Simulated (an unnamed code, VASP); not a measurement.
# Two plane-wave programs on WC

```
W C
1.0
     0.00000    2.19268    2.19268
     2.19268    0.00000    2.19268
     2.19268    2.19268    0.00000
W C
1 1
Direct
  0.98575 0.98575 0.01425
  0.50000 0.50000 0.50000
```

Change from the starting cell: all W atoms moved +0.062 Å, as atom 1 towards its neighbour atom 2 (C) at 2.193 Å.

Alike in both runs: task single point; functional PBEsol; k mesh 18 × 18 × 18; occupations gaussian, width 0.15 eV; no spin polarisation.

|  | VASP | unnamed code |
| --- | --- | --- |
| version | VASP 6.6.1 | unnamed code |
| potentials or method | VASP PAW PBE potentials, release 64 (W_sv, C) | scalar-relativistic, plane waves, PAW |
| plane-wave cutoff (eV) | 520 | 420 |
| valence electrons in the cell | 18 | 18 |

The unnamed code gave:

```
gap on the k mesh at the Fermi level (eV)                     : none
pressure (GPa)                                                : -9.5
traceless stress, the component that is largest in VASP (GPa) : 1.41
rms of the force components (eV/Å)                            : 0.228
```

Problem. Estimate VASP's values.

Solution. gap on the k mesh at the Fermi level (eV): none; pressure (GPa): -8.5; traceless stress, the component that is largest in VASP (GPa): 1.42; rms of the force components (eV/Å): 0.231.

VASP's potentials were made for PBE, not for PBEsol. Atom by atom the forces differ by 0.003 eV/Å (rms over components). A gap of «none» marks a metal or a gap that the smearing closes.

Neither program's run includes spin-orbit coupling.

How long it took:

|  | VASP | unnamed code |
| --- | --- | --- |
| wall time | not given | 8 s |
| run on | 1 core | 1 thread |
| processor | Intel Xeon Platinum 8488C (Sapphire Rapids) | not recorded |
| launch command | `mpirun -np 1 vasp_std > vasp.out` | `dft run input.yaml --threads 1 --pin off --max-ram 1228MiB --backend cpu --events-out ev --progress --plain --runs-dir out` |

Each time is that of a single run on a host shared with other jobs, which can slow it. A run may also have computed things that aren't shown. The unnamed code was a development build.
